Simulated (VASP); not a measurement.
Zn:

```xyz
1
Lattice="2.5421 0.0000 0.0000 0.0000 2.5421 0.0000 0.0000 0.0000 2.5421" Properties=species:S:1:pos:R:3 pbc="T T T"
Zn    0.0000    0.0000    0.0000
```

This isn't the form of Zn at room conditions, which is hcp.

| Property | Result |
| --- | --- |
| Program | VASP 6.6.1 |
| Task | relaxation of cell and atoms |
| Functional | revPBE |
| Potentials or basis | VASP PAW PBE potentials, release 64 (Zn) |
| Cutoff | 500 eV |
| k mesh | 12 × 12 × 12 |
| Occupations | fermi-dirac, width 0.1 eV |
| Spin | no spin polarisation |

At the start: pressure 8.6 GPa; volume 16.43 Å³/atom.

Where does the relaxation end?

Over 3 steps the energy falls by 57.2 meV/atom and the volume is 18.89 Å³/atom (+15.0 %); space group Pm-3m (No. 221, to 0.1 Å) before and after.

Step by step:
| step | energy change (eV) | largest force (eV/Å) | pressure (GPa) | volume (Å³) |
| --- | --- | --- | --- | --- |
| 1 | 0.0000 | 0.0000 | 8.64 | 16.43 |
| 2 | -0.0568 | 0.0000 | 0.58 | 18.63 |
| 3 | -0.0572 | 0.0000 | -0.05 | 18.89 |

Final structure:
```yaml
crystal:
  lattice:
    - [2.66309, 0.00000, 0.00000]
    - [0.00000, 2.66309, 0.00000]
    - [0.00000, 0.00000, 2.66309]
  atoms:
    - { symbol: Zn, position: [0.00000, 0.00000, 0.00000] }
```

Caveat: the PAW data sets were made with another functional, which shifts forces and pressure a little.

Time and hardware: the revPBE cell relaxation behind this took 24 s on one MPI rank of Intel Xeon 8481C. Launch command: `mpirun -np 1 vasp_std > vasp.out`. The host was shared with other jobs, which can slow a run.
